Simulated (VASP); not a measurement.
# Sr (Fm-3m) in VASP: notebook

Sr is run at these levels: LDA; tasks: single point, relaxation of cell and atoms.

Program: VASP 6.6.1. These are calculated values, not measurements. Logs are shortened: lines on timing, memory, paths and dates and some standing lists are left out, and cuts for length are marked.

## 1. The cell of the first run

It takes space group Fm-3m (No. 225, cubic). Conventional cell: a = 5.794 Å, b = 5.794 Å, c = 5.794 Å, α = 90.00°, β = 90.00°, γ = 90.00°. Sr (site symmetry m-3m) has 12 Sr at 4.10 Å within 5.4 Å.

## 2. Single point, LDA

Contents of INCAR:

```
SYSTEM = Sr
  ALGO = Normal
  EDIFF = 1E-6
  ENCUT = 500
  GGA = CA
  GGA_COMPAT = .FALSE.
  ISIF = 2
  ISMEAR = 0
  LASPH = .TRUE.
  LCHARG = .FALSE.
  LREAL = .FALSE.
  LWAVE = .FALSE.
  NBANDS = 11
  NELM = 120
  PREC = Accurate
  SIGMA = 0.1
```

Contents of KPOINTS:

```
k-points
0
G
  12 12 12
  0 0 0
```

Contents of POSCAR:

```
Sr
1.0
    0.0000000000      2.8967611036      2.8967611036
    2.8967611036      0.0000000000      2.8967611036
    2.8967611036      2.8967611036      0.0000000000
Sr
1
Direct
    0.0000000000      0.0000000000      0.0000000000
```

Potentials or basis: VASP PAW LDA potentials, release 64 (Sr_sv).

Started as:

```sh
cat potpaw_LDA.64/Sr_sv/POTCAR > POTCAR
mpirun -np 1 vasp_std > vasp.out
```

OUTCAR:

```text
SYSTEM = Sr
   EDIFF = 1E-6
   ENCUT = 500
   GGA = CA
   ISIF = 2
   ISMEAR = 0
   LASPH = .TRUE.
   LREAL = .FALSE.
   NELM = 120
   PREC = Accurate

 ion  position               nearest neighbor table
   1  0.000  0.000  0.000-

  LATTYP: Found a face centered cubic cell.
 ALAT       =     5.7935222072

  Lattice vectors:

 A1 = (   0.0000000000,   2.8967611036,   2.8967611036)
 A2 = (   2.8967611036,   0.0000000000,   2.8967611036)
 A3 = (   2.8967611036,   2.8967611036,   0.0000000000)

Analysis of symmetry for initial positions (statically):
=====================================================================
 Subroutine PRICEL returns:
 Original cell was already a primitive cell.

 Routine SETGRP: Setting up the symmetry group for a
 face centered cubic supercell.

 Subroutine GETGRP returns: Found 48 space group operations
 (whereof 48 operations were pure point group operations)
 out of a pool of 48 trial point group operations.

The static configuration has the point symmetry O_h .

Analysis of symmetry for dynamics (positions and initial velocities):
=====================================================================
 Subroutine PRICEL returns:
 Original cell was already a primitive cell.

 Routine SETGRP: Setting up the symmetry group for a
 face centered cubic supercell.

 Subroutine GETGRP returns: Found 48 space group operations
 (whereof 48 operations were pure point group operations)
 out of a pool of 48 trial point group operations.

The dynamic configuration has the point symmetry O_h .

 Subroutine INISYM returns: Found 48 space group operations
 (whereof 48 operations are pure point group operations),
 and found     1 'primitive' translations

----------------------------------------------------------------------------------------

                                     Primitive cell

  volume of cell :      48.6147

  direct lattice vectors                    reciprocal lattice vectors
     0.000000000  2.896761104  2.896761104    -0.172606571  0.172606571  0.172606571
     2.896761104  0.000000000  2.896761104     0.172606571 -0.172606571  0.172606571
     2.896761104  2.896761104  0.000000000     0.172606571  0.172606571 -0.172606571

  length of vectors
     4.096638840  4.096638840  4.096638840     0.298963350  0.298963350  0.298963350

[... 81 lines left out ...]
   NSW    =      0    number of steps for IOM
   IBRION =     -1    ionic relax: 0-MD 1-quasi-New 2-CG
   NFREE  =      0    steps in history (QN), initial steepest desc. (CG)
   ISIF   =      2    stress and relaxation
   ISYM   =      2    0-nonsym 1-usesym 2-fastsym
   POTIM  = 0.5000    time-step for ionic-motion
   TEBEG  =    0.0;   TEEND  =   0.0 temperature during run
   PSTRESS=    0.0 pullay stress
   NELECT =      10.0000    total number of electrons
   NUPDOWN=      -1.0000    fix difference up-down
   EMIN   =  10.00;   EMAX   =-10.00  energy-range for DOS
   EFERMI =   0.00;   METHOD = LEGACY
   ISMEAR =     0;   SIGMA  =   0.10  broadening in eV -4-tet -1-fermi 0-gaus
   EFERMI_NEDOS =   21; number of points for ismear=-14 and -15
   IALGO  =     38    algorithm
   IMIX   =      4    mixing-type and parameters
     AMIX     =   0.40;   BMIX     =  1.00
     AMIX_MAG =   1.60;   BMIX_MAG =  1.00
  volume/ion in A,a.u.               =      48.61       328.07
  Fermi-wavevector in a.u.,A,eV,Ry     =   0.966389  1.826211 12.706596  0.933908
  Thomas-Fermi vector in A             =   2.096187
   LORBIT       =      0    0 simple, 1 ext, 2 COOP (PROOUT), +10 PAW based schemes
   GGA     = CA    functional components
   LHFCALC =     F    Hartree Fock is set to
   AEXX    =    0.0000 exact exchange contribution
   IVDW    =     0    specifies the selected vdW correction
   LEPSILON=     F    determine dielectric tensor
   LRPA    =     F    only Hartree local field effects (RPA)
 non-spin polarized calculation
 Gauss-broadening in eV      SIGMA  =   0.10
  energy-cutoff  :      500.00
  volume of cell :       48.61
 maximum number of plane-waves:      1258
 NGX is ok and might be reduce to    30

 number of electron      10.0000000 magnetization

 Free energy of the ion-electron system (eV)
  ---------------------------------------------------
  ext. energy  EPLUGINS =         0.00000000
  ---------------------------------------------------
  free energy    TOTEN  =        -1.89913755 eV

  energy without entropy =       -1.89504057  energy(sigma->0) =       -1.89708906

 E-fermi :   1.8803     XC(G=0):  -7.9529

 val. band max:        1.8535177698   @ k =  -0.3333   0.3333   0.1667
 cond. band min:       1.9058771041   @ k =  -0.3333   0.3333   0.1667
 fundamental gap:      0.0523593343
 Fermi energy:         1.8802774292

 k-point     1 :       0.0000    0.0000    0.0000
  band No.  band energies     occupation
      1     -34.3698      2.00000
      2     -16.3225      2.00000
      3     -16.3225      2.00000
      4     -16.3225      2.00000
      5      -1.9871      2.00000
      6       4.2282      0.00000
      7       4.2282      0.00000
      8       4.2282      0.00000
      9       5.8936      0.00000
     10       5.8936      0.00000
     11       9.4105      0.00000
[... 309 lines left out ...]
 k-point    24 :      -0.4167    0.1667    0.0000
  band No.  band energies     occupation
      1     -34.3415      2.00000
      2     -16.6038      2.00000
      3     -16.4204      2.00000
      4     -16.3753      2.00000
      5       1.0369      2.00000
      6       2.0900      0.00302
      7       3.4513      0.00000
      8       4.4355      0.00000
      9       6.7452      0.00000
     10       7.1337      0.00000
     11       7.9377      0.00000

 [... further k-points ...]

------------------------ aborting loop because EDIFF is reached ----------------------------------------

  FORCE on cell =-STRESS in cart. coord.  units (eV):
  Direction    XX          YY          ZZ          XY          YZ          ZX
  --------------------------------------------------------------------------------------
  -------------------------------------------------------------------------------------
  Total       -0.0018460     -0.0018460     -0.0018460     -0.0000000     -0.0000000      0.0000000
  in kB       -0.0608384     -0.0608384     -0.0608384     -0.0000000     -0.0000000      0.0000000
  external PRESSURE =      -0.0608384 kB  Pullay stress =       0.0000000 kB

 VOLUME and BASIS-vectors are now :
 -----------------------------------------------------------------------------
  energy-cutoff  :      500.00
  volume of cell :       48.61
      direct lattice vectors                 reciprocal lattice vectors
     0.000000000  2.896761104  2.896761104    -0.172606571  0.172606571  0.172606571
     2.896761104  0.000000000  2.896761104     0.172606571 -0.172606571  0.172606571
     2.896761104  2.896761104  0.000000000     0.172606571  0.172606571 -0.172606571

 POSITION                                       TOTAL-FORCE (eV/Angst)
 -----------------------------------------------------------------------------------
      0.00000      0.00000      0.00000         0.000000      0.000000      0.000000
 -----------------------------------------------------------------------------------
    total drift:                               -0.000000     -0.000000      0.000000

  FREE ENERGIE OF THE ION-ELECTRON SYSTEM (eV)
  ---------------------------------------------------
  free  energy   TOTEN  =        -1.8991375521 eV

  energy  without entropy=       -1.8950405728  energy(sigma->0) =       -1.89708906
```

stdout:

```text
POSCAR found type information on POSCAR Sr
 POSCAR found :  1 types and       1 ions
 scaLAPACK will be used
 LDA part: xc-table for (Slater(with rela. corr.)+CA(PZ))
 , standard interpolation
 POSCAR, INCAR and KPOINTS ok, starting setup
 FFT: planning ... GRIDC
 FFT: planning ... GRID_SOFT
 FFT: planning ... GRID
 WAVECAR not read
 entering main loop
```

It took 24 s on 1 thread of Intel Xeon 8481C, shared host; peak memory 0.17 GiB.

Results:

```
Free energy : -1.8991 eV
Pressure    : 0.0 GPa
```

## 3. Single point, LDA

This run uses another cell than the first one, of 48.36 Å³/atom.

Contents of INCAR:

```
PREC = Accurate
ENCUT = 500
EDIFF = 1E-6
ISMEAR = 0
SIGMA = 0.01
LREAL = F
LASPH = T
NELM = 120
ALGO = Normal
ISIF = 2
LWAVE = F
LCHARG = F
NBANDS = 11
GGA_COMPAT = F
```

Contents of KPOINTS:

```
regular mesh
0
Gamma
  10 10 10
```

Contents of POSCAR:

```
Sr
1.0
    0.0000000000      2.8917853414      2.8917853414
    2.8917853414      0.0000000000      2.8917853414
    2.8917853414      2.8917853414      0.0000000000
Sr
1
Direct
    0.0000000000      0.0000000000      0.0000000000
```

Potentials or basis: VASP PAW LDA potentials, release 64 (Sr_sv).

Started as:

```sh
cat potpaw_LDA.64/Sr_sv/POTCAR > POTCAR
mpirun -np 1 vasp_std > vasp.out
```

It took 18 s on 1 thread of Intel Xeon 8481C, shared host; peak memory 0.16 GiB.

It converged, with:

```
Free energy : -1.8966 eV
Pressure    : 0.0 GPa
```

Levels at points of the mesh, in eV from the Fermi level:
```
           k point  band 3  band 4  band 5  band 6  band 7  band 8
(0.00, 0.00, 0.00)  -18.19  -18.19   -3.87    2.36    2.36    2.36
(0.50, 0.00, 0.00)  -18.23  -18.23   -1.26    0.31    2.19    2.19
(0.50, 0.50, 0.00)  -18.30  -18.30   -0.83    0.15    1.40    5.26
```

## 4. Single point, LDA (47.16 Å³/atom)

This run uses another cell than the first one, of 47.16 Å³/atom.

Contents of INCAR:

```
ALGO = Normal ; EDIFF = 1E-6
ENCUT = 500 ; GGA = CA
GGA_COMPAT = F ; ISIF = 2
ISMEAR = 0 ; LASPH = T
LCHARG = T ; LELF = T
LREAL = F ; LVHAR = T
LWAVE = F ; NBANDS = 11
NELM = 120 ; PREC = Accurate
SIGMA = 0.1
```

Contents of KPOINTS:

```
k-points
0
Gamma
  12 12 12
```

Contents of POSCAR:

```
Sr
1.0
    0.0000000000      2.8674988898      2.8674988898
    2.8674988898      0.0000000000      2.8674988898
    2.8674988898      2.8674988898      0.0000000000
Sr
1
Direct
    0.0000000000      0.0000000000      0.0000000000
```

Started as:

```sh
cat potpaw_LDA.64/Sr_sv/POTCAR > POTCAR
mpirun -np 1 vasp_std > vasp.out
```

Wall time 26 s (1 thread of Intel Xeon 8481C, shared host); peak memory 0.17 GiB.

The run converged. Its results:

```
Free energy : -1.8970 eV
Pressure    : 0.5 GPa
```

Levels at points of the mesh, in eV from the Fermi level:
```
           k point  band 1  band 2  band 3  band 4  band 5  band 6  band 7  band 8  band 9  band 10
(0.00, 0.00, 0.00)  -36.20  -18.14  -18.14  -18.14   -3.91    2.38    2.38    2.38    4.10     4.10
(0.50, 0.00, 0.00)  -36.17  -18.49  -18.19  -18.19   -1.28    0.34    2.20    2.20    5.35     5.35
(0.50, 0.50, 0.00)  -36.16  -18.46  -18.26  -18.26   -0.88    0.11    1.47    5.36    5.71     5.71
```

(Part 1 of 2 ends here.)
